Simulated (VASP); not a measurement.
# SmC (Pm-3m) in VASP: density of states with PBE

Aim: the density of states of SmC with PBE.

All numbers are computed with VASP 6.6.1; they aren't measurements. Logs are shortened: lines on timing, memory, paths and dates and some standing lists are left out, and cuts for length are marked.

## (1) The cell of the first run

It takes space group Pm-3m (No. 221, cubic). The conventional cell has a = 3.537 Å, b = 3.537 Å, c = 3.537 Å, α = 90.00°, β = 90.00°, γ = 90.00°. Sm (site symmetry m-3m) has 8 C at 3.06 Å and 6 Sm at 3.54 Å within 4.0 Å. Within 4.0 Å of C (site symmetry m-3m) lie 8 Sm at 3.06 Å and 6 C at 3.54 Å.

## (2) Density of states, PBE, collinear spin, ferromagnetic start

POSCAR reads:

```
SmC
1.0
   -3.5373663400     -3.5373663400      0.0000000000
   -3.5373663400      3.5373663400      0.0000000000
    0.0000000000      0.0000000000     -3.5373663400
Sm C
2 2
Direct
    0.0000000000      0.5000000000      0.5000000000
    0.5000000000      0.0000000000      0.5000000000
    0.0000000000      0.0000000000      0.0000000000
    0.5000000000      0.5000000000      0.0000000000
```

INCAR.step1 reads:

```
SYSTEM = SmC
ALGO = Normal ; EDIFF = 1E-7
ENCUT = 520 ; GGA = PE
ISIF = 2 ; ISMEAR = -1
ISPIN = 2 ; LASPH = .TRUE.
LCHARG = .TRUE. ; LMAXMIX = 6
LREAL = .FALSE. ; LWAVE = .FALSE.
MAGMOM = 5 5 0 0 ; NBANDS = 32
NELM = 150 ; PREC = Accurate
SIGMA = 0.1
```

KPOINTS.step1 reads:

```
k-points
0
G
  5 5 7
  0 0 0
```

INCAR.step2 reads:

```
SYSTEM = SmC
ALGO = Normal ; EDIFF = 1E-7
ENCUT = 520 ; GGA = PE
ICHARG = 11 ; ISIF = 2
ISMEAR = -5 ; ISPIN = 2
LASPH = .TRUE. ; LCHARG = .FALSE.
LMAXMIX = 6 ; LORBIT = 11
LREAL = .FALSE. ; LWAVE = .FALSE.
MAGMOM = 5 5 0 0 ; NEDOS = 2001
NELM = 150 ; PREC = Accurate
SIGMA = 0.1
```

KPOINTS.step2 reads:

```
k-points
0
G
  8 8 11
  0 0 0
```

Potentials or basis: VASP PAW PBE potentials, release 64 (Sm, C).

The run is started by

```
$ cat potpaw_PBE.64/Sm/POTCAR potpaw_PBE.64/C/POTCAR > POTCAR
$ cp INCAR.step1 INCAR
$ cp KPOINTS.step1 KPOINTS
$ mpirun -np 1 vasp_std > vasp.out
$ cp INCAR.step2 INCAR
$ cp KPOINTS.step2 KPOINTS
$ mpirun -np 1 vasp_std > vasp.out
```

OUTCAR:

```text
SYSTEM = SmC
   EDIFF = 1E-7
   ENCUT = 520
   GGA = PE
   ICHARG = 11
   ISIF = 2
   ISMEAR = -5
   ISPIN = 2
   LASPH = .TRUE.
   LORBIT = 11
   LREAL = .FALSE.
   NELM = 150
   PREC = Accurate

 ion  position               nearest neighbor table
   1  0.000  0.500  0.500-   2 3.54   2 3.54   2 3.54   2 3.54
   2  0.500  0.000  0.500-   1 3.54   1 3.54   1 3.54   1 3.54
   3  0.000  0.000  0.000-
   4  0.500  0.500  0.000-

  LATTYP: Found a simple tetragonal cell.
 ALAT       =     5.0025914531
 C/A-ratio  =     0.7071067812

  Lattice vectors:

 A1 = (  -3.5373663400,  -3.5373663400,   0.0000000000)
 A2 = (  -3.5373663400,   3.5373663400,   0.0000000000)
 A3 = (   0.0000000000,   0.0000000000,  -3.5373663400)

Analysis of symmetry for initial positions (statically):
=====================================================================
 Subroutine PRICEL returns following result:

  LATTYP: Found a simple cubic cell.
 ALAT       =     3.5373663400
[... 12 lines left out ...]
 Subroutine GETGRP returns: Found 16 space group operations
 (whereof 16 operations were pure point group operations)
 out of a pool of 16 trial point group operations.

The static configuration has the point symmetry D_4h.

Analysis of symmetry for dynamics (positions and initial velocities):
=====================================================================
 Subroutine PRICEL returns following result:

  LATTYP: Found a simple cubic cell.
 ALAT       =     3.5373663400
[... 12 lines left out ...]
 Subroutine GETGRP returns: Found 16 space group operations
 (whereof 16 operations were pure point group operations)
 out of a pool of 16 trial point group operations.

The dynamic configuration has the point symmetry D_4h.

Analysis of structural, dynamic, and magnetic symmetry:
=====================================================================
 Subroutine PRICEL returns following result:

  LATTYP: Found a simple cubic cell.
 ALAT       =     3.5373663400
[... 12 lines left out ...]
 Subroutine GETGRP returns: Found 16 space group operations
 (whereof 16 operations were pure point group operations)
 out of a pool of 16 trial point group operations.

The overall configuration has the point symmetry D_4h.

 Subroutine INISYM returns: Found 16 space group operations
 (whereof 16 operations are pure point group operations),
 and found     2 'primitive' translations

----------------------------------------------------------------------------------------

                                     Primitive cell

  volume of cell :      44.2629

  direct lattice vectors                    reciprocal lattice vectors
     0.000000000 -3.537366340  0.000000000     0.000000000 -0.282696194  0.000000000
    -3.537366340  0.000000000  0.000000000    -0.282696194  0.000000000  0.000000000
     0.000000000  0.000000000 -3.537366340     0.000000000  0.000000000 -0.282696194

  length of vectors
     3.537366340  3.537366340  3.537366340     0.282696194  0.282696194  0.282696194

  position of ions in fractional coordinates (direct lattice)
     0.500000000  0.500000000  0.500000000
     0.000000000  0.000000000  0.000000000

  ion indices of the primitive-cell ions
   primitive index   ion index
                 1           1
                 2           3

----------------------------------------------------------------------------------------

 KPOINTS: k-points

Automatic generation of k-mesh.
 Grid dimensions read from file:
 generate k-points for:    8    8   11

 Generating k-lattice:

  Cartesian coordinates                     Fractional coordinates (reciprocal lattice)
    -0.017668512 -0.017668512  0.000000000     0.125000000  0.000000000  0.000000000
    -0.017668512  0.017668512  0.000000000     0.000000000  0.125000000  0.000000000
     0.000000000  0.000000000 -0.025699654     0.000000000  0.000000000  0.090909091

  Length of vectors
     0.024987049  0.024987049  0.025699654

  Shift w.r.t. Gamma in fractional coordinates (k-lattice)
     0.000000000  0.000000000  0.000000000

 TETIRR: Found   1060 inequivalent tetrahedra from     4224

 Subroutine IBZKPT returns following result:
 ===========================================

 Found     90 irreducible k-points:

 Following reciprocal coordinates:
            Coordinates               Weight
  0.000000  0.000000  0.000000      1.000000
  0.125000  0.000000  0.000000      4.000000
  0.250000  0.000000  0.000000      4.000000
  0.375000  0.000000  0.000000      4.000000
  0.500000  0.000000  0.000000      2.000000
  0.125000  0.125000  0.000000      4.000000
[... 16 lines left out ...]
  0.375000  0.125000  0.090909     16.000000
  0.500000  0.125000  0.090909      8.000000
 [... further k-points ...]
   k-points           NKPTS =     90   k-points in BZ     NKDIM =     90   number of bands    NBANDS=     29
   number of dos      NEDOS =   2001   number of ions     NIONS =      4
   total plane-waves  NPLWV =  44800
   dimension x,y,z NGX =    40 NGY =   40 NGZ =   28
   dimension x,y,z NGXF=    80 NGYF=   80 NGZF=   56
   ions per type =               2   2
   NGX,Y,Z   is equivalent  to a cutoff of  13.29, 13.29, 13.16 a.u.
   NGXF,Y,Z  is equivalent  to a cutoff of  26.59, 26.59, 26.32 a.u.
 SYSTEM =  SmC
   PREC   = accura    normal or accurate (medium, high low for compatibility)
   ISTART =      0    job   : 0-new  1-cont  2-samecut
   ICHARG =     11    charge: 1-file 2-atom 10-const
   ISPIN  =      2    spin polarized calculation?
   LNONCOLLINEAR =      F non collinear calculations
   LSORBIT =      F    spin-orbit coupling
   LASPH  =      T    aspherical Exc in radial PAW
   ENCUT  =  520.0 eV  38.22 Ry    6.18 a.u.   9.30  9.30  6.58*2*pi/ulx,y,z
   NELM   =    150;   NELMIN=  2; NELMDL=  0     # of ELM steps
   EDIFF  = 0.1E-06   stopping-criterion for ELM
   LREAL  =      F    real-space projection
   EDIFFG = 0.1E-05   stopping-criterion for IOM
   NSW    =      0    number of steps for IOM
   IBRION =     -1    ionic relax: 0-MD 1-quasi-New 2-CG
   NFREE  =      0    steps in history (QN), initial steepest desc. (CG)
   ISIF   =      2    stress and relaxation
   ISYM   =      2    0-nonsym 1-usesym 2-fastsym
   POTIM  = 0.5000    time-step for ionic-motion
   TEBEG  =    0.0;   TEEND  =   0.0 temperature during run
   PSTRESS=    0.0 pullay stress
   NELECT =      40.0000    total number of electrons
   NUPDOWN=      -1.0000    fix difference up-down
   EMIN   =  10.00;   EMAX   =-10.00  energy-range for DOS
   EFERMI =   0.00;   METHOD = LEGACY
   ISMEAR =    -5;   SIGMA  =   0.10  broadening in eV -4-tet -1-fermi 0-gaus
   EFERMI_NEDOS =   21; number of points for ismear=-14 and -15
   IALGO  =     38    algorithm
   IMIX   =      4    mixing-type and parameters
     AMIX     =   0.40;   BMIX     =  1.00
     AMIX_MAG =   1.60;   BMIX_MAG =  1.00
  volume/ion in A,a.u.               =      22.13       149.35
  Fermi-wavevector in a.u.,A,eV,Ry     =   1.256237  2.373943 21.471769  1.578131
  Thomas-Fermi vector in A             =   2.389954
   LORBIT       =     11    0 simple, 1 ext, 2 COOP (PROOUT), +10 PAW based schemes
   GGA     = PE    functional components
   LHFCALC =     F    Hartree Fock is set to
   AEXX    =    0.0000 exact exchange contribution
   IVDW    =     0    specifies the selected vdW correction
   LEPSILON=     F    determine dielectric tensor
   LRPA    =     F    only Hartree local field effects (RPA)
 spin polarized calculation
 Fermi weights with tetrahedron method with Bloechl corrections
  energy-cutoff  :      520.00
  volume of cell :       88.53
 maximum number of plane-waves:      2444
 NGX is ok and might be reduce to    40

 number of electron      40.0000001 magnetization      11.2324593

 Free energy of the ion-electron system (eV)
  ---------------------------------------------------
  ext. energy  EPLUGINS =         0.00000000
  ---------------------------------------------------
  free energy    TOTEN  =       -32.36022333 eV

  energy without entropy =      -32.36022333  energy(sigma->0) =      -32.36022333

 E-fermi :   2.4400     XC(G=0): -10.0112

 val. band max:        2.5038788396   @ k =   0.5000   0.1250   0.4545
 cond. band min:       2.3477259483   @ k =   0.5000   0.1250   0.3636
 fundamental gap:     -0.1561528913
 Fermi energy:         2.4399546419

 spin component 1

 k-point     1 :       0.0000    0.0000    0.0000
  band No.  band energies     occupation
      1     -37.3914      1.00000
      2     -37.3038      1.00000
      3     -17.1721      1.00000
      4     -17.1721      1.00000
      5     -16.6262      1.00000
      6     -16.6262      1.00000
[... 757 lines left out ...]
     28       2.5525      0.00000
     29       3.0870      0.00000

 [... further k-points ...]

 spin component 2

 k-point     1 :       0.0000    0.0000    0.0000
  band No.  band energies     occupation
      1     -34.8450      1.00000
      2     -34.7387      1.00000
      3     -15.3707      1.00000
      4     -15.3707      1.00000
      5     -14.7358      1.00000
      6     -14.7351      1.00000
[... 757 lines left out ...]
     28       6.2433      0.00000
     29       6.4017      0.00000

 [... further k-points ...]

------------------------ aborting loop because EDIFF is reached ----------------------------------------

  FORCE on cell =-STRESS in cart. coord.  units (eV):
  Direction    XX          YY          ZZ          XY          YZ          ZX
  --------------------------------------------------------------------------------------
  -------------------------------------------------------------------------------------
  Total        0.3911534      0.3911534      0.4462186      0.0000000      0.0000000     -0.0000000
  in kB        7.0792562      7.0792562      8.0758479      0.0000000      0.0000000     -0.0000000
  external PRESSURE =       7.4114534 kB  Pullay stress =       0.0000000 kB

 VOLUME and BASIS-vectors are now :
 -----------------------------------------------------------------------------
  energy-cutoff  :      520.00
  volume of cell :       88.53
      direct lattice vectors                 reciprocal lattice vectors
    -3.537366340 -3.537366340  0.000000000    -0.141348097 -0.141348097  0.000000000
    -3.537366340  3.537366340  0.000000000    -0.141348097  0.141348097  0.000000000
     0.000000000  0.000000000 -3.537366340     0.000000000  0.000000000 -0.282696194

 POSITION                                       TOTAL-FORCE (eV/Angst)
 -----------------------------------------------------------------------------------
     -1.76868      1.76868     -1.76868         0.000000     -0.000000      0.000000
     -1.76868     -1.76868     -1.76868        -0.000000      0.000000     -0.000000
      0.00000      0.00000      0.00000        -0.000000      0.000000     -0.000000
     -3.53737      0.00000      0.00000        -0.000000      0.000000     -0.000000
 -----------------------------------------------------------------------------------
    total drift:                                0.000000      0.000000      0.000000

  FREE ENERGIE OF THE ION-ELECTRON SYSTEM (eV)
  ---------------------------------------------------
  free  energy   TOTEN  =       -32.3602233281 eV

  energy  without entropy=      -32.3602233281  energy(sigma->0) =      -32.36022333

 total charge

# of ion       s       p       d       f       tot
--------------------------------------------------
    1        2.036   5.652   0.309   5.688  13.685
    2        2.036   5.652   0.309   5.688  13.685
    3        0.927   1.093   0.000   0.000   2.020
    4        0.927   1.093   0.000   0.000   2.020
--------------------------------------------------
tot          5.926  13.490   0.618  11.377  31.411

 magnetization (x)

# of ion       s       p       d       f       tot
--------------------------------------------------
    1       -0.015  -0.097   0.051   5.648   5.587
    2       -0.015  -0.097   0.051   5.648   5.587
    3       -0.010  -0.048   0.000   0.000  -0.058
    4       -0.010  -0.048   0.000   0.000  -0.058
--------------------------------------------------
tot         -0.050  -0.290   0.103  11.296  11.059
```

Wall time 23 min (1 thread of Intel Xeon Platinum 8488C (Sapphire Rapids), shared host); peak memory 0.51 GiB.

What came out:

- Net moment: 11.23 μB per cell
- Site moments: Sm +5.59; C -0.06 μB
- Valence electrons inside the program's atomic spheres: Sm 13.69; C 2.02

Caveat: the magnetic or orbital state may not be the lowest; spin-orbit coupling is left out, which moves the levels of the heavy elements; without U or exact exchange the f levels are misplaced, which can close gaps and shift moments and volumes; tetrahedron occupations give inexact forces and stress in metals. The state reached can hang on the start; a lower one may exist.
